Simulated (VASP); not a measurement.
**GaN: relaxation of cell and atoms with PBEsol**

The system is GaN.

```xyz
4
Lattice="3.1906 0.0000 0.0000 -1.5953 2.7631 0.0000 0.0000 0.0000 5.1832" Properties=species:S:1:pos:R:3 pbc="T T T"
Ga    0.0000    1.8421    0.0000
Ga    1.5953    0.9210    2.5916
N     0.0000    1.8421    1.9437
N     1.5953    0.9210    4.5353
```

| Quantity | Value |
| --- | --- |
| Program | VASP 6.6.1 |
| Task | relaxation of cell and atoms |
| Functional | PBEsol |
| Potentials or basis | VASP PAW PBE potentials, release 64 (Ga_d, N) |
| Cutoff | 600 eV |
| k mesh | 12 × 12 × 8 |
| Occupations | gaussian, width 0.05 eV |
| Spin | no spin polarisation |
| Dipole correction | no |
| Further INCAR settings | ALGO = Normal; EDIFF = 1e-06; IBRION = 2; EDIFFG = -0.01; NSW = 80; ISIF = 3 |

| Item | Value |
| --- | --- |
| Relaxed volume | 11.35 Å³/atom |
| Relaxed cell | a = 3.180 Å, b = 3.180 Å, c = 5.184 Å, α = 90.00°, β = 90.00°, γ = 120.00° |
| Space group after relaxing (to 0.1 Å) | P6_3mc (No. 186) |
| Energy gained by relaxing | 0.7 meV/atom |
| Ionic steps | 6 |
| Pressure after relaxing | -0.1 GPa |
| Largest force after relaxing | 0.006 eV/Å |
| Band gap on the k mesh | 1.90 eV |

Forces in eV/Å, atoms in the order of the input:
```
Ga   0.000  0.000 -0.006
Ga   0.000  0.000 -0.006
N    0.000  0.000  0.006
N    0.000  0.000  0.006
```

Step by step:
| step | energy change (eV) | largest force (eV/Å) | pressure (GPa) | volume (Å³) |
| --- | --- | --- | --- | --- |
| 1 | 0.0000 | 0.1285 | -1.22 | 45.69 |
| 2 | -0.0007 | 0.0887 | 1.13 | 45.12 |
| 3 | -0.0028 | 0.0118 | 0.17 | 45.39 |
| 4 | -0.0028 | 0.0167 | -0.08 | 45.40 |
| 5 | -0.0028 | 0.0137 | 0.00 | 45.39 |
| 6 | -0.0028 | 0.0060 | -0.09 | 45.40 |

Final structure:
```cif
data_structure
_symmetry_space_group_name_H-M 'P 1'
_symmetry_Int_Tables_number 1
_cell_length_a 3.1802
_cell_length_b 3.1802
_cell_length_c 5.1839
_cell_angle_alpha 90.000
_cell_angle_beta 90.000
_cell_angle_gamma 120.000
_cell_volume 45.40
loop_
_atom_site_label
_atom_site_type_symbol
_atom_site_fract_x
_atom_site_fract_y
_atom_site_fract_z
_atom_site_occupancy
Ga1 Ga 0.33333 0.66667 0.99928 1
Ga2 Ga 0.66667 0.33333 0.49928 1
N1 N 0.33333 0.66667 0.37572 1
N2 N 0.66667 0.33333 0.87572 1
```

Levels at points of the mesh, in eV from the valence-band top:
| k point | band 15 | band 16 | band 17 | band 18 | band 19 | band 20 | band 21 | band 22 |
| --- | --- | --- | --- | --- | --- | --- | --- | --- |
| (0.00, 0.00, 0.00) | -1.05 | -0.05 | 0.00 | 0.00 | 1.90 | 4.23 | 9.12 | 9.83 |
| (0.50, 0.00, 0.00) | -4.28 | -2.79 | -2.27 | -1.02 | 4.95 | 5.52 | 5.95 | 8.59 |
| (0.00, 0.00, 0.50) | -0.54 | -0.54 | -0.54 | -0.54 | 4.23 | 4.23 | 8.39 | 8.39 |
| (0.50, 0.00, 0.50) | -1.98 | -1.98 | -1.93 | -1.93 | 4.31 | 4.31 | 7.72 | 7.72 |

Run time: 5.6 min on 1 thread of Intel(R) Xeon(R) Platinum 8559C (Emerald Rapids), with other jobs on the host, peak memory 0.25 GiB.

Caveat: the PAW data sets were made with another functional, which shifts forces and pressure a little. Expect the measured gap to be larger: semilocal functionals such as PBEsol lack the derivative discontinuity.
